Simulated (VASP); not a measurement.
Write the native input for VASP 6.6.1 that does the following.

* Task: single point
* Functional: r2SCAN
* Potentials or basis: VASP PAW PBE potentials, release 64 (O_h)
* Cutoff: 1480 eV
* k mesh: 8 × 8 × 8
* Occupations: gaussian, width 0.1 eV
* Spin: no spin polarisation
* Dipole correction: no
* Further INCAR settings: ALGO = Normal; EDIFF = 1e-06; NBANDS = 13

The system is O.

```
O
1.0
     1.67495    0.96703    3.73200
    -1.67495    0.96703    3.73200
     0.00000   -1.93406    3.73200
O
2
Cartesian
  0.0000 0.0000 0.6115
  0.0000 0.0000 10.5845
```

The input as run:

POSCAR

```
O
1.0
    1.6749479049      0.9670316238      3.7319995215
   -1.6749479049      0.9670316238      3.7319995215
    0.0000000000     -1.9340632475      3.7319995215
O
2
Direct
    0.0546147200      0.0546147200      0.0546147200
    0.9453852800      0.9453852800      0.9453852800
```

INCAR.step1

```
PREC     = Accurate       # precision mode
ENCUT    = 1480           # plane-wave cutoff, eV
ISMEAR   = 0              # smearing method
SIGMA    = 0.1            # smearing width, eV
LREAL    = False          # projectors in reciprocal space
LASPH    = True           # aspherical terms in the spheres
NELM     = 120            # most SCF steps
NBANDS   = 13             # bands
GGA      = PE             # functional
ALGO     = Normal         # electronic algorithm
EDIFF    = 1E-5           # SCF threshold, eV
LWAVE    = True           # write WAVECAR
LCHARG   = False          # write CHGCAR
GGA_COMPAT= False
```

INCAR.step2

```
PREC     = Accurate       # precision mode
ENCUT    = 1480           # plane-wave cutoff, eV
EDIFF    = 1E-6           # SCF threshold, eV
ISMEAR   = 0              # smearing method
SIGMA    = 0.1            # smearing width, eV
LREAL    = False          # projectors in reciprocal space
LASPH    = True           # aspherical terms in the spheres
NELM     = 120            # most SCF steps
ALGO     = Normal         # electronic algorithm
ISIF     = 2              # what is computed and relaxed
LWAVE    = False          # write WAVECAR
LCHARG   = False          # write CHGCAR
METAGGA  = R2SCAN         # meta-GGA
LMIXTAU  = True         
NBANDS   = 13             # bands
ISTART   = 1            
GGA_COMPAT= False
```

KPOINTS

```
regular mesh
0
Gamma
  8 8 8
```

Potentials or basis: VASP PAW PBE potentials, release 64 (O_h).

The run is started by

```bash
$ cat potpaw_PBE.64/O_h/POTCAR > POTCAR
$ cp INCAR.step1 INCAR
$ mpirun -np 1 vasp_std > vasp.out
$ cp INCAR.step2 INCAR
$ mpirun -np 1 vasp_std > vasp.out
```

Results of the run:

```json
{"Pressure": "-5.7 GPa", "Largest force": "1.087 eV/Å", "Band gap on the k mesh": "zero (bands 6 and 7 overlap by 0.52 eV)"}
```

Caveat: spin is off for a triplet molecule; the cell stands under tension; the PAW data sets were made with another functional, which shifts forces and pressure a little.

Run time: 21 min on 1 thread of Intel(R) Xeon(R) Platinum 8259CL CPU @ 2.50GHz (Skylake/Cascade Lake), on a shared host, peak memory 0.46 GiB.
